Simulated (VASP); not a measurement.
Wanted: the native input for a VASP 6.6.1 run.

- Task: relaxation of cell and atoms
- Functional: PBEsol
- Potentials or basis: VASP PAW PBE potentials, release 64 (Hf_pv, N)
- Cutoff: 600 eV
- k mesh: 11 × 11 × 11
- Occupations: fermi-dirac, width 0.1 eV
- Spin: no spin polarisation
- Target pressure: 5 GPa
- Dipole correction: no
- Further INCAR settings: ALGO = Normal; EDIFF = 1e-07; IBRION = 2; EDIFFG = -0.01; NSW = 80; ISIF = 3

The structure of HfN lies in POSCAR:

```
HfN
1.0
    3.1904660000      0.0000000000      0.0000000000
    1.5952330000      2.7630246059      0.0000000000
    1.5952330000      0.9210082020      2.6050045806
Hf N
1 1
Direct
    0.0000000000      0.0000000000      0.0000000000
    0.5000000000      0.5000000000      0.5000000000
```

The input as run:

INCAR

```
  PREC = Accurate
  ENCUT = 600
  EDIFF = 1E-7
  ISMEAR = -1
  SIGMA = 0.1
  LREAL = F
  LASPH = T
  NELM = 120
  ALGO = Normal
  ISIF = 3
  LWAVE = F
  LCHARG = F
  GGA = PS
  IBRION = 2
  NSW = 80
  EDIFFG = -0.01
  PSTRESS = 50.0
  GGA_COMPAT = F
  NELMIN = 4
```

KPOINTS

```
Automatic mesh
0
Gamma
  11 11 11
```

Potentials or basis: VASP PAW PBE potentials, release 64 (Hf_pv, N).

The run is started by

```sh
$ cat potpaw_PBE.64/Hf_pv/POTCAR potpaw_PBE.64/N/POTCAR > POTCAR
$ mpirun -np 1 vasp_std > vasp.out
```

It gave:

| Property | Result |
| --- | --- |
| Relaxed volume | 11.13 Å³/atom |
| Relaxed cell | a = 3.158 Å, b = 3.158 Å, c = 3.158 Å, α = 60.00°, β = 60.00°, γ = 60.00° |
| Space group after relaxing (to 0.1 Å) | Fm-3m (No. 225) |
| Energy change on relaxing (the run minimises the enthalpy) | +0.7 meV/atom |
| Ionic steps | 4 |
| Pressure after relaxing | 5.0 GPa |
| Band gap on the k mesh | zero (an odd number of electrons rules out a gap without spin polarisation) |

Caveat: the cell is relaxed towards a set pressure, so the run minimises the enthalpy, not the energy; the PAW data sets were made with another functional, which shifts forces and pressure a little; spin-orbit coupling is left out, which moves the levels of the heavy elements; an odd number of electrons without spin polarisation forces a metal; a magnetic or distorted state may lie lower.

It took 72 s on 1 thread of Intel Xeon 8481C (shared host), peak memory 0.18 GiB.
